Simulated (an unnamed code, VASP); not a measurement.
## Two plane-wave programs on BaHfO3

File INCAR:

```
SYSTEM = BaHfO3
PREC = Accurate
ENCUT = 600
EDIFF = 1E-7
ISMEAR = 0
SIGMA = 0.15
LREAL = .FALSE.
LASPH = .TRUE.
NELM = 120
ALGO = Normal
ISIF = 3
LWAVE = .FALSE.
LCHARG = .FALSE.
GGA = PE
IBRION = 2
NSW = 36
EDIFFG = -0.08
GGA_COMPAT = .FALSE.
NELMIN = 4
```

The input KPOINTS:

```
regular mesh
0
G
  3 3 3
  0 0 0
```

The input POSCAR:

```
BaHfO3
1.0
    4.1800000000      0.0000000000      0.0000000000
    0.0000000000      4.1800000000      0.0000000000
    0.0000000000      0.0000000000      4.1800000000
Ba Hf O
1 1 3
Direct
    0.5000000000      0.5000000000      0.5000000000
    0.0000000000      0.0000000000      0.0000000000
    0.5000000000      0.0000000000      0.0000000000
    0.0000000000      0.5000000000      0.0000000000
    0.0000000000      0.0000000000      0.5000000000
```

Input for the unnamed code:

```yaml
crystal:
  lattice:
    - [4.18, 0.0, 0.0]
    - [0.0, 4.18, 0.0]
    - [0.0, 0.0, 4.18]
  atoms:
    - { symbol: Ba, position: [0.5, 0.5, 0.5] }
    - { symbol: Hf, position: [0.0, 0.0, 0.0] }
    - { symbol: O, position: [0.5, 0.0, 0.0] }
    - { symbol: O, position: [0.0, 0.5, 0.0] }
    - { symbol: O, position: [0.0, 0.0, 0.5] }
basis:
  ecutwfc: 420
kpoints:
  mp_grid: { grid: [3, 3, 3] }
hamiltonian:
  xc: pbe
scf:
  occupations: { method: gaussian, width: 0.15 }
  lower_state_search: "off"
output:
  forces: true
  stress: true
  eigenvalues: true
relax:
  adjacent_minimum: "off"
  f_tol: 0.08
  max_steps: 16
  cell: { stress_tol: 0.8 }
```

Alike in both runs: task relaxation of cell and atoms; functional PBE; k mesh 3 × 3 × 3; occupations gaussian, width 0.15 eV; no spin polarisation.

|  | VASP | unnamed code |
| --- | --- | --- |
| version | VASP 6.6.1 | unnamed code |
| potentials or method | VASP PAW PBE potentials, release 64 (Ba_sv, Hf_pv, O) | scalar-relativistic, plane waves, PAW |
| plane-wave cutoff (eV) | 600 | 420 |
| valence electrons in the cell | 38 | 54 |

VASP gave:

```
gap on the k mesh at the Fermi level, each at its own relaxed structure (eV)  : 3.75
relaxed volume (Å³/atom)                                                      : 14.83
relaxed length of the cell vector where the two differ most in proportion (Å) : 4.202
```

Q: Estimate the unnamed code's values.

A: gap on the k mesh at the Fermi level, each at its own relaxed structure (eV): 3.73; relaxed volume (Å³/atom): 14.89; relaxed length of the cell vector where the two differ most in proportion (Å): 4.207.

VASP's potentials hold 38 valence electrons a cell and the unnamed code's 54, so a difference there can come from the potentials and not from the codes.

The k mesh is coarse, so the values compare programs but aren't converged. Neither program's run includes spin-orbit coupling.

Time and hardware:

- unnamed code: 5.7 s of wall time on 1 thread of an Intel Xeon Platinum 8259CL (Skylake/Cascade Lake), started by `dft run input.yaml --threads 1 --pin off --max-ram 2560MiB --backend cpu --events-out ev --progress --plain --runs-dir out`.

Each run was timed once on a shared host, so it is rough. The unnamed code's time covers its whole relaxation, of 4 steps. The unnamed code was a development build.
